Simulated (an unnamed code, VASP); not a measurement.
Two plane-wave programs on Mn2ZnAs2

```xyz
5
Lattice="4.0990 0.0000 0.0000 -2.0495 3.5498 0.0000 0.0000 0.0000 6.5720" Properties=species:S:1:pos:R:3 pbc="T T T"
Mn    0.0000    2.3666    2.4620
Mn    2.0495    1.1833    4.1100
Zn    0.0000    0.0000    0.0000
As    0.0000    2.3666    4.9250
As    2.0495    1.1833    1.6470
```

Alike in both runs: task electric field gradients; functional PBE; k mesh 9 × 9 × 5; occupations fermi-dirac, width 0.05 eV; collinear spin; Hubbard terms Mn d U = 3.9 eV.

|  | VASP | unnamed code |
| --- | --- | --- |
| version | VASP 6.6.1 | unnamed code |
| potentials or method | VASP PAW PBE potentials, release 64 (Mn_pv, Zn, As) | plane-wave PAW, scalar-relativistic |
| plane-wave cutoff (eV) | 520 | 420 |
| valence electrons in the cell | 48 | 72 |

|  | VASP | unnamed code | unnamed code less VASP |
| --- | --- | --- | --- |
| pressure (GPa) | 7.2 | 7.4 | +0.19 |
| traceless stress, the component that is largest in VASP (GPa) | 0.57 | 0.52 | -0.056 |
| rms of the force components (eV/Å) | 0.697 | 0.697 | +0.0007 |
| net moment per atom (μB) | 0.00 | 0.00 | 0.000 |
| size of the moment on the site where the two differ most (μB) | 4.29 | 4.11 | -0.182 |
| size of Vzz on the site where it differs most (V/Å²) | 7.5 | 10.2 | +2.76 |

Site moments also hang on the region over which each program counts them. The programs project onto different local orbitals, so the same U acts differently, and such runs can settle in different states. Atom by atom the forces differ by 0.002 eV/Å (rms over components). VASP's potentials hold 48 valence electrons a cell and the unnamed code's 72, so a difference there can come from the potentials and not from the codes. The unnamed code's warnings: filled band counts differ across k points.

How long it took:

- unnamed code: 193 s of wall time on 1 thread of an Arm Neoverse N1, started by `dft run input.yaml --threads 1 --pin off --max-ram 3072MiB --backend cpu --events-out ev --progress --plain --runs-dir out`.

Each run was timed once on a shared host, so it is rough. A run may also have computed things that aren't shown. The unnamed code was a development build.
